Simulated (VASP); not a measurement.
# H6C17O in VASP: single point with PBEsol

Aim: the single point of H6C17O with PBEsol.

Program: VASP 6.6.1. These are calculated values, not measurements. Logs are shortened: lines on timing, memory, paths and dates and some standing lists are left out, and cuts for length are marked.

## Step 1: The cell of the first run

The cell holds a slab with vacuum, 24 atoms: a = 5.049 Å, b = 5.049 Å, c = 17.776 Å, α = 90.00°, β = 90.00°, γ = 60.00°.

## Step 2: Single point, PBEsol

Contents of INCAR:

```
PREC     = Accurate       # precision mode
ENCUT    = 1000           # plane-wave cutoff, eV
EDIFF    = 1E-6           # SCF threshold, eV
ISMEAR   = -1             # smearing method
SIGMA    = 0.02           # smearing width, eV
LREAL    = Auto         
LASPH    = True           # aspherical terms in the spheres
NELM     = 120            # most SCF steps
ALGO     = Normal         # electronic algorithm
ISIF     = 2              # what is computed and relaxed
LWAVE    = False          # write WAVECAR
LCHARG   = False          # write CHGCAR
GGA      = PS             # functional
NBANDS   = 58             # bands
GGA_COMPAT= False        
NELMDL   = -8
```

Contents of KPOINTS:

```
Automatic mesh
0
Gamma
  3 3 1
```

Contents of POSCAR:

```
H6C17O
1.0
    5.0487420000      0.0000000000      0.0000000000
    2.5243710000      4.3723390000      0.0000000000
    0.0000000000      0.0000000000     17.7764260000
H C O
6 17 1
Direct
    0.1666721879      0.1666613682      0.0562542774
    0.6666779319      0.1666613682      0.0562542774
    0.1666715721      0.6666683439      0.0562542774
    0.6666575092      0.6666683439      0.0562542774
    0.0198943567      0.4596624370      0.3286431142
    0.5163971643      0.4662721715      0.3295094301
    0.1666721879      0.1666613682      0.1181339826
    0.6666779319      0.1666613682      0.1181339826
    0.1666715721      0.6666683439      0.1181339826
    0.6666575092      0.6666683439      0.1181339826
   -0.1666613682      0.3333227364      0.1471218118
    0.3333443758      0.3333227364      0.1471218118
   -0.1666619840      0.8333297121      0.1471218118
    0.3333437600      0.8333297121      0.1471218118
   -0.1677591788      0.3355183576      0.2321782793
    0.3322298224      0.3354726155      0.2321276504
   -0.1641308474      0.8280693697      0.2421746644
    0.3367247907      0.8267657197      0.2399976238
    0.0014862374     -0.0040024344      0.2476200784
    0.5024951847     -0.0037508528      0.2479182261
    0.0052460479      0.4893948068      0.2672696975
    0.5046320303      0.4905154884      0.2674440858
   -0.0257213853      0.6523053222      0.4322072390
   -0.0246411386      0.6502240563      0.4956564385
```

Potentials or basis: VASP PAW PBE potentials, release 64 (H_h, C_h, O_h).

Run with:

```
> cat potpaw_PBE.64/H_h/POTCAR potpaw_PBE.64/C_h/POTCAR potpaw_PBE.64/O_h/POTCAR > POTCAR
> mpirun -np 1 vasp_std > vasp.out
```

OUTCAR:

```text
PREC = Accurate
   ENCUT = 1000
   EDIFF = 1E-6
   ISMEAR = -1
   LREAL = Auto
   LASPH = True
   NELM = 120
   ISIF = 2
   GGA = PS
   NELMDL = -8

 ion  position               nearest neighbor table
   1  0.167  0.167  0.056-   7 1.10
   2  0.667  0.167  0.056-   8 1.10
   3  0.167  0.667  0.056-   9 1.10
   4  0.667  0.667  0.056-  10 1.10
   5  0.020  0.460  0.329-  21 1.10
   6  0.516  0.466  0.330-  22 1.11
   7  0.167  0.167  0.118-   1 1.10
   8  0.667  0.167  0.118-   2 1.10
   9  0.167  0.667  0.118-   3 1.10
  10  0.667  0.667  0.118-   4 1.10
  11  0.833  0.333  0.147-  15 1.51
  12  0.333  0.333  0.147-  16 1.51
  13  0.833  0.833  0.147-
  14  0.333  0.833  0.147-
  15  0.832  0.336  0.232-  19 1.51  11 1.51
  16  0.332  0.335  0.232-  20 1.51  12 1.51
  17  0.836  0.828  0.242-  20 1.46  19 1.46
  18  0.337  0.827  0.240-  19 1.47  20 1.47
  19  0.001  0.996  0.248-  17 1.46  18 1.47  15 1.51
  20  0.502  0.996  0.248-  17 1.46  18 1.47  16 1.51
  21  0.005  0.489  0.267-   5 1.10
  22  0.505  0.491  0.267-   6 1.11
  23  0.974  0.652  0.432-  24 1.13
  24  0.975  0.650  0.496-  23 1.13

  LATTYP: Found a hexagonal cell.
 ALAT       =     5.0487421480
 C/A-ratio  =     3.5209613561

  Lattice vectors:

 A1 = (  -2.5243710000,  -4.3723390000,   0.0000000000)
 A2 = (   5.0487420000,   0.0000000000,   0.0000000000)
 A3 = (   0.0000000000,   0.0000000000,  17.7764260000)

Analysis of symmetry for initial positions (statically):
=====================================================================
 Subroutine PRICEL returns:
 Original cell was already a primitive cell.

 Routine SETGRP: Setting up the symmetry group for a
 hexagonal supercell.

 Subroutine GETGRP returns: Found  1 space group operations
 (whereof  1 operations were pure point group operations)
 out of a pool of 24 trial point group operations.

The static configuration has the point symmetry C_1 .

Analysis of symmetry for dynamics (positions and initial velocities):
=====================================================================
 Subroutine PRICEL returns:
 Original cell was already a primitive cell.

 Routine SETGRP: Setting up the symmetry group for a
 hexagonal supercell.

 Subroutine GETGRP returns: Found  1 space group operations
 (whereof  1 operations were pure point group operations)
 out of a pool of 24 trial point group operations.

The dynamic configuration has the point symmetry C_1 .

 Subroutine INISYM returns: Found  1 space group operations
 (whereof  1 operations are pure point group operations),
 and found     1 'primitive' translations

----------------------------------------------------------------------------------------

                                     Primitive cell

  volume of cell :     392.4113

  direct lattice vectors                    reciprocal lattice vectors
     5.048742000  0.000000000  0.000000000     0.198069143 -0.114355268  0.000000000
     2.524371000  4.372339000  0.000000000     0.000000000  0.228710537  0.000000000
     0.000000000  0.000000000 17.776426000     0.000000000  0.000000000  0.056254277

  length of vectors
     5.048742000  5.048742148 17.776426000     0.228710544  0.228710537  0.056254277

  position of ions in fractional coordinates (direct lattice)
     0.166672188  0.166661368  0.056254277
     0.666677932  0.166661368  0.056254277
     0.166671572  0.666668344  0.056254277
     0.666657509  0.666668344  0.056254277
     0.019894357  0.459662437  0.328643114
     0.516397164  0.466272172  0.329509430
[... 16 lines left out ...]
     0.974278615  0.652305322  0.432207239
     0.975358861  0.650224056  0.495656438

  ion indices of the primitive-cell ions
   primitive index   ion index
                 1           1
                 2           2
                 3           3
                 4           4
                 5           5
                 6           6
[... 16 lines left out ...]
                23          23
                24          24

----------------------------------------------------------------------------------------

 KPOINTS: Automatic mesh

Automatic generation of k-mesh.
 Grid dimensions read from file:
 generate k-points for:    3    3    1

 Generating k-lattice:

  Cartesian coordinates                     Fractional coordinates (reciprocal lattice)
     0.066023048 -0.038118423  0.000000000     0.333333333 -0.000000000  0.000000000
     0.000000000  0.076236846  0.000000000     0.000000000  0.333333333  0.000000000
     0.000000000  0.000000000  0.056254277     0.000000000  0.000000000  1.000000000

  Length of vectors
     0.076236848  0.076236846  0.056254277

  Shift w.r.t. Gamma in fractional coordinates (k-lattice)
     0.000000000  0.000000000  0.000000000

 Subroutine IBZKPT returns following result:
 ===========================================

 Found      5 irreducible k-points:

 Following reciprocal coordinates:
            Coordinates               Weight
  0.000000  0.000000  0.000000      1.000000
  0.333333 -0.000000  0.000000      2.000000
  0.333333  0.333333  0.000000      2.000000
  0.000000  0.333333  0.000000      2.000000
 -0.333333  0.333333  0.000000      2.000000
   k-points           NKPTS =      5   k-points in BZ     NKDIM =      5   number of bands    NBANDS=     58
   number of dos      NEDOS =    301   number of ions     NIONS =     24
   total plane-waves  NPLWV = 559872
   dimension x,y,z NGX =    54 NGY =   54 NGZ =  192
   dimension x,y,z NGXF=   108 NGYF=  108 NGZF=  384
   ions per type =               6  17   1
   NGX,Y,Z   is equivalent  to a cutoff of  17.78, 17.78, 17.96 a.u.
   NGXF,Y,Z  is equivalent  to a cutoff of  35.56, 35.56, 35.91 a.u.
 SYSTEM =  unknown system
   PREC   = accura    normal or accurate (medium, high low for compatibility)
   ISTART =      0    job   : 0-new  1-cont  2-samecut
   ICHARG =      2    charge: 1-file 2-atom 10-const
   ISPIN  =      1    spin polarized calculation?
   LNONCOLLINEAR =      F non collinear calculations
   LSORBIT =      F    spin-orbit coupling
   LASPH  =      T    aspherical Exc in radial PAW
   ENCUT  = 1000.0 eV  73.50 Ry    8.57 a.u.  13.02 13.02 45.84*2*pi/ulx,y,z
   NELM   =    120;   NELMIN=  2; NELMDL= -8     # of ELM steps
   EDIFF  = 0.1E-05   stopping-criterion for ELM
   LREAL  =      T    real-space projection
   EDIFFG = 0.1E-04   stopping-criterion for IOM
   NSW    =      0    number of steps for IOM
   IBRION =     -1    ionic relax: 0-MD 1-quasi-New 2-CG
   NFREE  =      0    steps in history (QN), initial steepest desc. (CG)
   ISIF   =      2    stress and relaxation
   ISYM   =      2    0-nonsym 1-usesym 2-fastsym
   POTIM  = 0.5000    time-step for ionic-motion
   TEBEG  =    0.0;   TEEND  =   0.0 temperature during run
   PSTRESS=    0.0 pullay stress
   NELECT =      80.0000    total number of electrons
   NUPDOWN=      -1.0000    fix difference up-down
   EMIN   =  10.00;   EMAX   =-10.00  energy-range for DOS
   EFERMI =   0.00;   METHOD = LEGACY
   ISMEAR =    -1;   SIGMA  =   0.02  broadening in eV -4-tet -1-fermi 0-gaus
   EFERMI_NEDOS =   21; number of points for ismear=-14 and -15
   IALGO  =     38    algorithm
   IMIX   =      4    mixing-type and parameters
     AMIX     =   0.40;   BMIX     =  1.00
     AMIX_MAG =   1.60;   BMIX_MAG =  1.00
  volume/ion in A,a.u.               =      16.35       110.34
  Fermi-wavevector in a.u.,A,eV,Ry     =   0.963513  1.820776 12.631074  0.928358
  Thomas-Fermi vector in A             =   2.093065
   LORBIT       =      0    0 simple, 1 ext, 2 COOP (PROOUT), +10 PAW based schemes
   GGA     = PS    functional components
   LHFCALC =     F    Hartree Fock is set to
   AEXX    =    0.0000 exact exchange contribution
   IVDW    =     0    specifies the selected vdW correction
   LEPSILON=     F    determine dielectric tensor
   LRPA    =     F    only Hartree local field effects (RPA)
 non-spin polarized calculation
  energy-cutoff  :     1000.00
  volume of cell :      392.41
 maximum number of plane-waves:     28185
 NGX is ok and might be reduce to    54

 number of electron      80.0000000 magnetization

 Free energy of the ion-electron system (eV)
  ---------------------------------------------------
  ext. energy  EPLUGINS =         0.00000000
  ---------------------------------------------------
  free energy    TOTEN  =      -185.58188076 eV

  energy without entropy =     -185.58179295  energy(sigma->0) =     -185.58183685

 E-fermi :   1.4564     XC(G=0):  -5.2902

 val. band max:        1.3083294054   @ k =  -0.3333   0.3333   0.0000
 cond. band min:       1.5905174265   @ k =   0.0000   0.0000   0.0000
 fundamental gap:      0.2821880210
 Fermi energy:         1.4563830687

 k-point     1 :       0.0000    0.0000    0.0000
  band No.  band energies     occupation
      1     -24.7773      2.00000
      2     -20.1009      2.00000
      3     -17.1811      2.00000
      4     -14.9163      2.00000
      5     -14.8803      2.00000
      6     -14.7864      2.00000
[... 44 lines left out ...]
     51       6.0178      0.00000
     52       6.1065      0.00000

 k-point     2 :       0.3333   -0.0000    0.0000
  band No.  band energies     occupation
      1     -24.7767      2.00000
      2     -19.4289      2.00000
      3     -17.4540      2.00000
      4     -16.5457      2.00000
      5     -15.5805      2.00000
      6     -15.5667      2.00000
[... 44 lines left out ...]
     51       6.4519      0.00000
     52       6.6863      0.00000

 k-point     3 :       0.3333    0.3333    0.0000
  band No.  band energies     occupation
      1     -24.7767      2.00000
      2     -19.4289      2.00000
      3     -17.4539      2.00000
      4     -16.5456      2.00000
      5     -15.5800      2.00000
      6     -15.5673      2.00000
[... 44 lines left out ...]
     51       6.4669      0.00000
     52       6.6677      0.00000

 k-point     4 :       0.0000    0.3333    0.0000
  band No.  band energies     occupation
      1     -24.7767      2.00000
      2     -19.4333      2.00000
      3     -17.4454      2.00000
      4     -16.5483      2.00000
      5     -15.6448      2.00000
      6     -15.4980      2.00000
[... 44 lines left out ...]
     51       6.4050      0.00000
     52       6.5835      0.00000

 k-point     5 :      -0.3333    0.3333    0.0000
  band No.  band energies     occupation
      1     -24.7764      2.00000
      2     -18.2246      2.00000
      3     -18.0997      2.00000
      4     -17.9746      2.00000
      5     -15.4108      2.00000
      6     -15.2959      2.00000
[... 44 lines left out ...]
     51       6.7543      0.00000
     52       6.9015      0.00000
 [bands above 52 left out]

------------------------ aborting loop because EDIFF is reached ----------------------------------------

  FORCE on cell =-STRESS in cart. coord.  units (eV):
  Direction    XX          YY          ZZ          XY          YZ          ZX
  --------------------------------------------------------------------------------------
  -------------------------------------------------------------------------------------
  Total       -1.9841332     -4.1437934      1.1957026      0.0647966     -0.2254473      0.1606803
  in kB       -8.1010248    -16.9187090      4.8819385      0.2645584     -0.9204794      0.6560421
  external PRESSURE =      -6.7125984 kB  Pullay stress =       0.0000000 kB

 VOLUME and BASIS-vectors are now :
 -----------------------------------------------------------------------------
  energy-cutoff  :     1000.00
  volume of cell :      392.41
      direct lattice vectors                 reciprocal lattice vectors
     5.048742000  0.000000000  0.000000000     0.198069143 -0.114355268  0.000000000
     2.524371000  4.372339000  0.000000000     0.000000000  0.228710537  0.000000000
     0.000000000  0.000000000 17.776426000     0.000000000  0.000000000  0.056254277

 POSITION                                       TOTAL-FORCE (eV/Angst)
 -----------------------------------------------------------------------------------
      1.26220      0.72870      1.00000        -0.000440     -0.055263     -0.212543
      3.78660      0.72870      1.00000         0.000391     -0.070766     -0.208918
      2.52440      2.91490      1.00000        -0.042957      0.104282     -0.255630
      5.04870      2.91490      1.00000         0.042796      0.104950     -0.256199
      1.26080      2.00980      5.84210        -0.004188      0.169672     -0.272745
      3.78420      2.03870      5.85750         0.000705      0.186825     -0.239987
[... 16 lines left out ...]
      6.56554      2.85210      7.68310         0.047141      0.345703     -0.730487
      6.56574      2.84300      8.81100         0.001975     -0.054733      1.249375
 -----------------------------------------------------------------------------------
    total drift:                                0.000487      0.000884      0.002144

  FREE ENERGIE OF THE ION-ELECTRON SYSTEM (eV)
  ---------------------------------------------------
  free  energy   TOTEN  =      -185.5818807600 eV

  energy  without entropy=     -185.5817929482  energy(sigma->0) =     -185.58183685
```

Wall time 19 min (1 thread of AMD EPYC 7R43 (Zen 3), shared host); peak memory 1.1 GiB.

What came out:

```
Free energy            : -185.5819 eV
Largest force          : 2.427 eV/Å
Band gap on the k mesh : 0.28 eV (least direct gap 0.56 eV)
```

Forces on the atoms (eV/Å):
```
H    0.000 -0.055 -0.213
H    0.000 -0.071 -0.209
H   -0.043  0.104 -0.256
H    0.043  0.105 -0.256
H   -0.004  0.170 -0.273
H    0.001  0.187 -0.240
C    0.002 -0.016  1.671
C   -0.002  0.012  1.681
C    0.045 -0.035  1.160
C   -0.043 -0.035  1.175
C   -0.051  1.086 -1.677
C    0.045  1.084 -1.679
C    0.005 -0.353 -1.497
C   -0.008 -0.755 -1.523
C   -0.026 -1.083  1.848
C    0.021 -1.074  1.908
C    0.004  0.438 -0.700
C   -0.003  0.591 -0.666
C    0.148 -0.168  1.962
C   -0.148 -0.161  1.952
C   -0.036 -0.241 -2.415
C    0.002 -0.021 -2.276
C    0.047  0.346 -0.730
O    0.002 -0.055  1.249
```

Levels at points of the mesh, in eV from the valence-band top:
```tsv
k point	band 37	band 38	band 39	band 40	band 41	band 42	band 43	band 44
(0.00, 0.00, 0.00)	-3.14	-1.84	-1.75	-0.53	0.28	1.25	1.26	1.78
```

Caveat: the k points lie up to 0.48 Å⁻¹ apart; there is no dipole correction, which matters where the two faces differ; the PAW data sets were made with another functional, which shifts forces and pressure a little.
